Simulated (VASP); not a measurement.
# HC20 in VASP: further runs

The runs below take HC20 through single point, with LDA.

Everything below comes from runs of VASP 6.6.1. Logs are shortened: lines on timing, memory, paths and dates and some standing lists are left out, and cuts for length are marked.

### 1 The cell of the first run

The cell holds a slab with vacuum, 42 atoms: a = 7.202 Å, b = 8.468 Å, c = 22.792 Å, α = 90.00°, β = 90.00°, γ = 113.08°.

### 2 Single point, LDA

File INCAR:

```
SYSTEM = HC20
PREC     = Accurate       ! precision mode
ENCUT    = 520            ! plane-wave cutoff, eV
EDIFF    = 1E-7           ! SCF threshold, eV
ISMEAR   = 0              ! smearing method
SIGMA    = 0.05           ! smearing width, eV
LREAL    = Auto         
LASPH    = .TRUE.         ! aspherical terms in the spheres
NELM     = 60             ! most SCF steps
ALGO     = Normal         ! electronic algorithm
ISIF     = 2              ! what is computed and relaxed
LWAVE    = .FALSE.        ! write WAVECAR
LCHARG   = .TRUE.         ! write CHGCAR
LDIPOL   = .TRUE.       
IDIPOL   = 3            
DIPOL    = 0.5 0.5 0.289
GGA      = CA             ! functional
LELF     = .TRUE.         ! ELF
LVHAR    = .TRUE.       
LVACPOTAV= .TRUE.       
NBANDS   = 108            ! bands
LUSENCCL = .FALSE.
```

File KPOINTS:

```
Automatic mesh
0
G
  4 4 1
  0 0 0
```

File POSCAR:

```
HC20
1.0
    7.2015518731      0.0000000000      0.0000000000
   -3.3194130427      7.7907812636      0.0000000000
    0.0000000000      0.0000000000     22.7916832250
C H
40 2
Direct
    0.2501129010      0.1667043003      0.1755026147
    0.2501129010      0.6667043003      0.1755026147
    0.7501129009      0.1667043003      0.1755026147
    0.7501129009      0.6667043003      0.1755026147
    0.2498870990      0.3332956997      0.1755026147
    0.2498870990      0.8332956997      0.1755026147
    0.7498870990      0.3332956997      0.1755026147
    0.7498870990      0.8332956997      0.1755026147
    0.2501129010      0.4167043003      0.2291325538
    0.2501129010      0.9167043003      0.2291325538
    0.7501129009      0.4167043003      0.2291325538
    0.7501129009      0.9167043003      0.2291325538
    0.2498870990      0.0832956997      0.2291325538
    0.2498870991      0.5832956997      0.2291325538
    0.7498870990      0.0832956997      0.2291325538
    0.7498870990      0.5832956997      0.2291325538
    0.2500458055      0.1676520614      0.2827258575
    0.2500458055      0.6676520614      0.2827258575
    0.7500458055      0.1676520614      0.2827258575
    0.7500458055      0.6676520614      0.2827258575
    0.2499541945      0.3323479386      0.2827258575
    0.2499541945      0.8323479386      0.2827258575
    0.7499541945      0.3323479386      0.2827258575
    0.7499541945      0.8323479386      0.2827258575
    0.2500622594      0.4183368654      0.3365410697
    0.2500622594      0.9183368654      0.3365410697
    0.7500622594      0.4183368654      0.3365410697
    0.7500622594      0.9183368654      0.3365410697
    0.2499377406      0.0816631346      0.3365410697
    0.2499377406      0.5816631346      0.3365410697
    0.7499377406      0.0816631346      0.3365410697
    0.7499377406      0.5816631346      0.3365410697
    0.2501903787      0.1771682769      0.3857408485
    0.2501903787      0.6771682769      0.3857408485
    0.7501903787      0.1771682769      0.3857408485
    0.7501903787      0.6771682769      0.3857408485
    0.2498096213      0.3228317231      0.3857408485
    0.2498096213      0.8228317231      0.3857408485
    0.7498096213      0.3228317231      0.3857408485
    0.7498096213      0.8228317231      0.3857408485
    0.9998096213      0.2345629937      0.4335653110
    0.9998096213      0.4111004525      0.4335653110
```

Potentials or basis: VASP PAW LDA potentials, release 64 (C, H).

Started as:

```
> cat potpaw_LDA.64/C/POTCAR potpaw_LDA.64/H/POTCAR > POTCAR
> mpirun -np 1 vasp_std > vasp.out
```

OUTCAR:

```text
SYSTEM = HC20
   PREC = Accurate
   ENCUT = 520
   EDIFF = 1E-7
   ISMEAR = 0
   LREAL = Auto
   LASPH = .TRUE.
   NELM = 60
   ISIF = 2
   GGA = CA

 ion  position               nearest neighbor table
   1  0.250  0.167  0.176-   5 1.41  13 1.41
   2  0.250  0.667  0.176-   6 1.41  14 1.41
   3  0.750  0.167  0.176-   7 1.41  15 1.41
   4  0.750  0.667  0.176-   8 1.41  16 1.41
   5  0.250  0.333  0.176-   1 1.41   9 1.41
   6  0.250  0.833  0.176-   2 1.41  10 1.41
   7  0.750  0.333  0.176-   3 1.41  11 1.41
   8  0.750  0.833  0.176-   4 1.41  12 1.41
   9  0.250  0.417  0.229-  14 1.41   5 1.41  21 1.41
  10  0.250  0.917  0.229-  13 1.41   6 1.41  22 1.41
  11  0.750  0.417  0.229-  16 1.41   7 1.41  23 1.41
  12  0.750  0.917  0.229-  15 1.41   8 1.41  24 1.41
  13  0.250  0.083  0.229-  10 1.41   1 1.41  17 1.41
  14  0.250  0.583  0.229-   9 1.41   2 1.41  18 1.41
[... 16 lines left out ...]
  31  0.750  0.082  0.337-  35 1.38  28 1.38  19 1.43
  32  0.750  0.582  0.337-  36 1.38  27 1.38  20 1.43
  33  0.250  0.177  0.386-  37 1.23  29 1.38
  34  0.250  0.677  0.386-  38 1.23  30 1.38
  35  0.750  0.177  0.386-  39 1.23  31 1.38
  36  0.750  0.677  0.386-  40 1.23  32 1.38
  37  0.250  0.323  0.386-  33 1.23  25 1.38
  38  0.250  0.823  0.386-  34 1.23  26 1.38
  39  0.750  0.323  0.386-  35 1.23  27 1.38
  40  0.750  0.823  0.386-  36 1.23  28 1.38
  41  1.000  0.235  0.434-
  42  1.000  0.411  0.434-

  LATTYP: Found a simple monoclinic cell.
 ALAT       =     7.2015518731
 B/A-ratio  =     3.1648294182
 C/A-ratio  =     1.1759212235
 COS(beta)  =    -0.3919737412

  Lattice vectors:

 A1 = (   7.2015518731,   0.0000000000,   0.0000000000)
 A2 = (   0.0000000000,   0.0000000000, -22.7916832250)
 A3 = (  -3.3194130427,   7.7907812636,   0.0000000000)

Analysis of symmetry for initial positions (statically):
=====================================================================
 Subroutine PRICEL returns:
 Original cell was already a primitive cell.

 Routine SETGRP: Setting up the symmetry group for a
 simple monoclinic supercell.

 Subroutine GETGRP returns: Found  1 space group operations
 (whereof  1 operations were pure point group operations)
 out of a pool of  4 trial point group operations.

The static configuration has the point symmetry C_1 .

Analysis of symmetry for dynamics (positions and initial velocities):
[... 184 lines left out ...]
   POTIM  = 0.5000    time-step for ionic-motion
   TEBEG  =    0.0;   TEEND  =   0.0 temperature during run
   PSTRESS=    0.0 pullay stress
   NELECT =     162.0000    total number of electrons
   NUPDOWN=      -1.0000    fix difference up-down
   EMIN   =  10.00;   EMAX   =-10.00  energy-range for DOS
   EFERMI =   0.00;   METHOD = LEGACY
   ISMEAR =     0;   SIGMA  =   0.05  broadening in eV -4-tet -1-fermi 0-gaus
   EFERMI_NEDOS =   21; number of points for ismear=-14 and -15
   IALGO  =     38    algorithm
   IMIX   =      4    mixing-type and parameters
     AMIX     =   0.40;   BMIX     =  1.00
     AMIX_MAG =   1.60;   BMIX_MAG =  1.00
  volume/ion in A,a.u.               =      30.45       205.46
  Fermi-wavevector in a.u.,A,eV,Ry     =   0.822215  1.553761  9.198046  0.676037
  Thomas-Fermi vector in A             =   1.933511
   LORBIT       =      0    0 simple, 1 ext, 2 COOP (PROOUT), +10 PAW based schemes
   GGA     = CA    functional components
   LHFCALC =     F    Hartree Fock is set to
   AEXX    =    0.0000 exact exchange contribution
   IVDW    =     0    specifies the selected vdW correction
   LEPSILON=     F    determine dielectric tensor
   LRPA    =     F    only Hartree local field effects (RPA)
 non-spin polarized calculation
 Gauss-broadening in eV      SIGMA  =   0.05
  energy-cutoff  :      520.00
  volume of cell :     1278.74
 maximum number of plane-waves:     34461
 NGX is ok and might be reduce to    54

 dipolmoment           0.000000      0.000000      0.886365 electrons x Angstroem

 number of electron     162.0000011 magnetization

 dipolmoment           0.000000      0.000000     -0.250019 electrons x Angstroem

 Free energy of the ion-electron system (eV)
  ---------------------------------------------------
  ext. energy  EPLUGINS =         0.00000000
  ---------------------------------------------------
  free energy    TOTEN  =      -366.77582398 eV

  energy without entropy =     -366.76659950  energy(sigma->0) =     -366.77121174

 E-fermi :  -3.3903     XC(G=0):  -3.7845

 val. band max:       -3.3977092406   @ k =   0.0000   0.0000   0.0000
 cond. band min:      -3.3646190534   @ k =   0.2500   0.2500   0.0000
 fundamental gap:      0.0330901871
 Fermi energy:        -3.3903175204

 k-point     1 :       0.0000    0.0000    0.0000
  band No.  band energies     occupation
      1     -22.1391      2.00000
      2     -21.8078      2.00000
      3     -20.7608      2.00000
      4     -20.6103      2.00000
      5     -20.4651      2.00000
      6     -20.3149      2.00000
[... 949 lines left out ...]
     92      -0.5531      0.00000
     93      -0.4542      0.00000
 [bands above 93 left out]

------------------------ aborting loop because EDIFF is reached ----------------------------------------

  FORCE on cell =-STRESS in cart. coord.  units (eV):
  Direction    XX          YY          ZZ          XY          YZ          ZX
  --------------------------------------------------------------------------------------
  -------------------------------------------------------------------------------------
  Total       -2.7373129     -4.8488511     -7.9549492      0.1105644      0.7587695      0.7911746
  in kB       -3.4296636     -6.0752748     -9.9670007      0.1385295      0.9506857      0.9912870
  external PRESSURE =      -6.4906464 kB  Pullay stress =       0.0000000 kB

 VOLUME and BASIS-vectors are now :
 -----------------------------------------------------------------------------
  energy-cutoff  :      520.00
  volume of cell :     1278.74
      direct lattice vectors                 reciprocal lattice vectors
     7.201551873  0.000000000  0.000000000     0.138858960  0.059163545 -0.000000000
    -3.319413043  7.790781264  0.000000000     0.000000000  0.128356832  0.000000000
     0.000000000  0.000000000 22.791683225     0.000000000 -0.000000000  0.043875654

 POSITION                                       TOTAL-FORCE (eV/Angst)
 -----------------------------------------------------------------------------------
      1.24784      1.29876      4.00000        -2.636690      6.383157      1.093972
     -0.41187      5.19415      4.00000        -2.752117      6.287132      1.103002
      4.84862      1.29876      4.00000        -2.757544      6.373801      1.078635
      3.18891      5.19415      4.00000        -2.660477      6.415627      1.175616
      0.69323      2.59663      4.00000         2.618231     -6.335783      1.111215
     -0.96648      6.49202      4.00000         2.773437     -6.310489      1.108353
[... 34 lines left out ...]
      6.42157      1.82743      9.88168        -0.276341      2.474543     -0.555026
      5.83557      3.20279      9.88168         0.994890     -1.338138     -0.028511
 -----------------------------------------------------------------------------------
    total drift:                                0.000066     -0.000034     -0.043474

  FREE ENERGIE OF THE ION-ELECTRON SYSTEM (eV)
  ---------------------------------------------------
  free  energy   TOTEN  =      -366.7758239805 eV

  energy  without entropy=     -366.7665995015  energy(sigma->0) =     -366.77121174

 vacuum level on the upper side and lower side of the slab         2.463         3.270
```

It took 5.8 min on 1 × NVIDIA H100 80GB with 1 thread of AMD EPYC 7R13 (Zen 3), shared host; peak memory 2.3 GiB.

What came out:

```yaml
Free_energy: -366.7758 eV
Largest_force: 7.044 eV/Å
Band_gap_on_the_k_mesh: 0.03 eV (least direct gap 0.12 eV)
```

Forces on the atoms (eV/Å):
```
C   -2.637  6.383  1.094
C   -2.752  6.287  1.103
C   -2.758  6.374  1.079
C   -2.660  6.416  1.176
C    2.618 -6.336  1.111
C    2.773 -6.310  1.108
C    2.718 -6.374  1.048
C    2.666 -6.403  1.162
C   -0.113  0.404 -1.217
C   -0.162  0.364 -1.160
C   -0.133  0.336 -1.117
C   -0.176  0.354 -1.208
C    0.111 -0.346 -1.125
C    0.188 -0.387 -1.144
C    0.159 -0.323 -1.112
C    0.107 -0.392 -1.226
C   -0.060 -0.158 -0.146
C    0.004 -0.063 -0.043
C    0.103  0.044 -0.226
C    0.020 -0.018  0.025
C    0.008  0.137  0.072
C   -0.060 -0.010 -0.045
C    0.130  0.010 -0.187
C    0.016  0.044  0.012
C    0.027  0.249 -0.451
C    0.136 -0.034  0.055
C   -0.073 -0.104 -0.124
C   -0.043 -0.027  0.004
C    0.048  0.282 -0.083
C    0.150 -0.135 -0.123
C   -0.318  0.094 -0.175
C   -0.080 -0.050  0.000
C    0.886 -1.873  0.262
C   -0.021 -0.840  0.380
C    1.113 -2.497  0.323
C    0.129 -0.338  0.142
C   -1.572  0.931  0.792
C   -0.307  0.596  0.161
C   -0.787  2.224  0.233
C   -0.118  0.355  0.152
H   -0.276  2.475 -0.555
H    0.995 -1.338 -0.029
```

### 3 Single point, LDA

File INCAR:

```
SYSTEM = HC20
ALGO = Normal
DIPOL = 0.5 0.5 0.288
EDIFF = 1E-6
ENCUT = 520
GGA = CA
IDIPOL = 3
ISIF = 2
ISMEAR = 0
LASPH = .TRUE.
LCHARG = .TRUE.
LDIPOL = .TRUE.
LELF = .TRUE.
LREAL = Auto
LUSENCCL = .FALSE.
LVACPOTAV = .TRUE.
LVHAR = .TRUE.
LWAVE = .FALSE.
NBANDS = 108
NELM = 80
PREC = Accurate
SIGMA = 0.05
```

File KPOINTS:

```
k-points
0
G
  4 4 1
  0 0 0
```

Edit POSCAR of step 2 so:

```diff
@@ -48,3 +48,3 @@
     0.7498096213      0.8228317231      0.3857408485
-    0.9998096213      0.2345629937      0.4335653110
-    0.9998096213      0.4111004525      0.4335653110
+    0.9998096213      0.1908714487      0.4054848926
+    0.9998096213      0.4547919974      0.4054848926
```

Potentials or basis: VASP PAW LDA potentials, release 64 (C, H).

Started as:

```
> cat potpaw_LDA.64/C/POTCAR potpaw_LDA.64/H/POTCAR > POTCAR
> mpirun -np 1 vasp_std > vasp.out
```

It took 5.5 min on 1 × NVIDIA H100 80GB with 1 thread of AMD EPYC 7R13 (Zen 3), shared host; peak memory 2.3 GiB.

It converged, with:

```yaml
Free_energy: -367.4041 eV
Largest_force: 7.240 eV/Å
Band_gap_on_the_k_mesh: 0.05 eV (least direct gap 0.10 eV)
```

Forces on the atoms (eV/Å):
```
C   -2.751  6.574  1.034
C   -2.739  6.472  1.027
C   -2.696  6.438  1.145
C   -2.731  6.592  1.181
C    2.764 -6.525  1.083
C    2.669 -6.522  1.080
C    2.740 -6.375  1.100
C    2.733 -6.592  1.223
C   -0.224  0.519 -1.218
C   -0.128  0.488 -1.104
C   -0.203  0.360 -1.212
C   -0.138  0.381 -1.231
C    0.189 -0.459 -1.091
C    0.242 -0.470 -1.084
C    0.122 -0.343 -1.155
C    0.130 -0.410 -1.207
C   -0.009 -0.022 -0.078
C    0.116 -0.135 -0.034
C    0.091 -0.376 -0.237
C    0.016 -0.014 -0.078
C    0.031  0.124  0.078
C   -0.051  0.067 -0.082
C   -0.261  0.278 -0.070
C    0.012  0.037 -0.062
C    0.033  0.672 -0.816
C    0.084  0.166 -0.005
C   -0.676 -0.348 -1.259
C   -0.016  0.130 -0.008
C    0.142 -0.490 -0.266
C    0.244 -0.042 -0.611
C   -0.962 -0.080 -1.031
C    0.101 -0.261  0.004
C    0.479 -1.541  0.259
C   -0.269 -1.415  0.578
C    4.638 -4.063  1.197
C    0.067 -0.115  0.194
C   -1.798  1.036  0.888
C   -0.384  0.815  0.281
C    1.196  5.838  1.272
C   -0.034  0.165  0.186
H   -1.177 -0.134 -0.176
H   -1.593 -0.420  0.305
```

Levels at points of the mesh, in eV from the valence-band top:
| k point | band 77 | band 78 | band 79 | band 80 | band 81 | band 82 | band 83 | band 84 | band 85 | band 86 |
| --- | --- | --- | --- | --- | --- | --- | --- | --- | --- | --- |
| (0.00, 0.00, 0.00) | -0.87 | -0.85 | -0.47 | -0.32 | -0.05 | 0.05 | 0.48 | 0.58 | 0.75 | 1.18 |
| (0.50, 0.00, 0.00) | -0.93 | -0.92 | -0.52 | -0.19 | -0.01 | 0.13 | 0.27 | 0.62 | 0.94 | 1.06 |
| (0.00, 0.50, 0.00) | -1.09 | -1.06 | -1.04 | -1.04 | -0.02 | 0.48 | 0.66 | 0.69 | 0.93 | 1.08 |
| (0.50, 0.50, 0.00) | -1.16 | -1.13 | -0.78 | -0.77 | -0.15 | 0.43 | 0.69 | 0.72 | 0.87 | 1.12 |
